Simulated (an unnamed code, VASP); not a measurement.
## As in VASP and in the unnamed code

File POSCAR:

```
As
1.0
    4.6871606320      0.0000000000      0.0000000000
    0.0000000000      3.5430515883      0.0000000000
    0.0000000000      0.0000000000     28.2703730404
As
4
Direct
    0.0706069046      0.0000000000      0.3780525463
    0.4293930954      0.5000000000      0.3780525463
    0.5706069046      0.5000000000      0.2940291405
    0.9293930954      0.0000000000      0.2940291405
```

Contents of INCAR.step1:

```
PREC     = Accurate       # precision mode
ENCUT    = 520            # plane-wave cutoff, eV
EDIFF    = 1E-5           # SCF threshold, eV
ISMEAR   = 0              # smearing method
SIGMA    = 0.01           # smearing width, eV
LREAL    = F              # projectors in reciprocal space
LASPH    = T              # aspherical terms in the spheres
NELM     = 100            # most SCF steps
ALGO     = Normal         # electronic algorithm
ISIF     = 2              # what is computed and relaxed
LWAVE    = T              # write WAVECAR
LCHARG   = F              # write CHGCAR
LDIPOL   = T            
IDIPOL   = 3            
DIPOL    = 0.5 0.5 0.336
GGA      = PE             # functional
NBANDS   = 18             # bands
```

Contents of INCAR.step2:

```
PREC     = Accurate       # precision mode
ENCUT    = 520            # plane-wave cutoff, eV
EDIFF    = 1E-7           # SCF threshold, eV
ISMEAR   = 0              # smearing method
SIGMA    = 0.01           # smearing width, eV
LREAL    = F              # projectors in reciprocal space
LASPH    = T              # aspherical terms in the spheres
NELM     = 100            # most SCF steps
ALGO     = Normal         # electronic algorithm
ISIF     = 2              # what is computed and relaxed
LWAVE    = F              # write WAVECAR
LCHARG   = F              # write CHGCAR
LDIPOL   = T            
IDIPOL   = 3            
DIPOL    = 0.5 0.5 0.336
GGA      = PE             # functional
LHFCALC  = T              # exact exchange
HFSCREEN = 0.2079         # screening, 1/A
PRECFOCK = Normal       
ISTART   = 1            
NBANDS   = 18             # bands
```

File KPOINTS:

```
regular mesh
0
Gamma
  4 6 1
```

Input for the unnamed code:

```yaml
crystal:
  lattice:
    - [4.687160632, 0.0, 0.0]
    - [0.0, 3.5430515883, 0.0]
    - [0.0, 0.0, 28.2703730404]
  atoms:
    - { symbol: As, position: [0.0706069046, 0.0, 0.3780525463] }
    - { symbol: As, position: [0.4293930954, 0.5, 0.3780525463] }
    - { symbol: As, position: [0.5706069046, 0.5, 0.2940291405] }
    - { symbol: As, position: [0.9293930954, 0.0, 0.2940291405] }
  periodic: [true, true, false]
kpoints:
  mp_grid: { grid: [4, 6, 1] }
  band_path:
    path:
      - [0.0, 0.0, 0.0]
      - [0.5, 0.0, 0.0]
      - [0.5, 0.5, 0.0]
      - [0.0, 0.5, 0.0]
      - [0.377604, 0.0, 0.0]
    npoints: 1
hamiltonian:
  xc: hse06
scf:
  occupations: { method: fixed }
  n_extra_bands: 5
output:
  forces: true
  stress: true
  eigenvalues: true
```

Change from the starting cell: hydrostatic strain -2.5%.

Alike in both runs: task single point; functional HSE06; k mesh 4 × 6 × 1; no spin polarisation.

|  | VASP | unnamed code |
| --- | --- | --- |
| version | VASP 6.6.1 | unnamed code |
| potentials or method | VASP PAW PBE potentials, release 64 (As) | plane waves, PAW |
| plane-wave cutoff (eV) | 520 | 420 |
| occupations | gaussian, width 0.01 eV | fixed |
| valence electrons in the cell | 20 | 60 |

The unnamed code gave:

```
gap on the k mesh at the Fermi level (eV) : 1.22
rms of the force components (eV/Å)        : 0.064
```

Question: Which values does VASP return?

Answer: gap on the k mesh at the Fermi level (eV): 1.22; rms of the force components (eV/Å): 0.067.

Atom by atom the forces differ by 0.008 eV/Å (rms over components). VASP's potentials hold 20 valence electrons a cell and the unnamed code's 60, so a difference there can come from the potentials and not from the codes. The unnamed code's warnings: stress exchange threshold loose, stress scf threshold loose.

Time and hardware:

- unnamed code: 165 s of wall time on 4 threads of an AMD EPYC 9R45 (Zen 5), started by `dft run input.yaml --threads 4 --pin off --max-ram 5529MiB --backend cpu --events-out ev --progress --plain --runs-dir out`.

Each run was timed once on a shared host, so it is rough. A run may also have computed things that aren't shown. The unnamed code was a development build.
